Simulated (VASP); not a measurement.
Set up this calculation in VASP 6.6.1, as the native input.

```yaml
Task: single point
Functional: PBE
Potentials_or_basis: VASP PAW PBE potentials, release 64 (Zr_sv, N)
Cutoff: 600 eV
k_mesh: 11 × 11 × 11
Occupations: gaussian, width 0.1 eV
Spin: no spin polarisation
Dipole_correction: no
Further_INCAR_settings: ALGO = Normal; EDIFF = 1e-06; NBANDS = 16
```

The structure of ZrN lies in POSCAR:

```
ZrN
1.0
    0.0000000000      2.3597668064      2.3597668064
    2.3597668064      0.0000000000      2.3597668064
    2.3597668064      2.3597668064      0.0000000000
Zr N
1 1
Direct
    0.5000000000      0.5000000000      0.5000000000
    0.0000000000      0.0000000000      0.0000000000
```

The input as run:

INCAR

```
PREC = Accurate ; ENCUT = 600
EDIFF = 1E-6 ; ISMEAR = 0
SIGMA = 0.1 ; LREAL = False
LASPH = True ; NELM = 120
ALGO = Normal ; ISIF = 2
LWAVE = False ; LCHARG = False
GGA = PE ; NBANDS = 16
GGA_COMPAT = False
```

KPOINTS

```
regular mesh
0
Gamma
  11 11 11
```

Potentials or basis: VASP PAW PBE potentials, release 64 (Zr_sv, N).

Command:

```sh
$ cat potpaw_PBE.64/Zr_sv/POTCAR potpaw_PBE.64/N/POTCAR > POTCAR
$ mpirun -np 1 vasp_std > vasp.out
```

Results of the run:

```json
{"Pressure": "-16.7 GPa", "Band gap on the k mesh": "zero (an odd number of electrons rules out a gap without spin polarisation)"}
```

Caveat: the cell stands under tension; an odd number of electrons without spin polarisation forces a metal; a magnetic or distorted state may lie lower.

Run time: 24 s on 1 thread of Intel(R) Xeon(R) Platinum 8259CL CPU @ 2.50GHz (Skylake/Cascade Lake), on a shared host, peak memory 0.17 GiB.
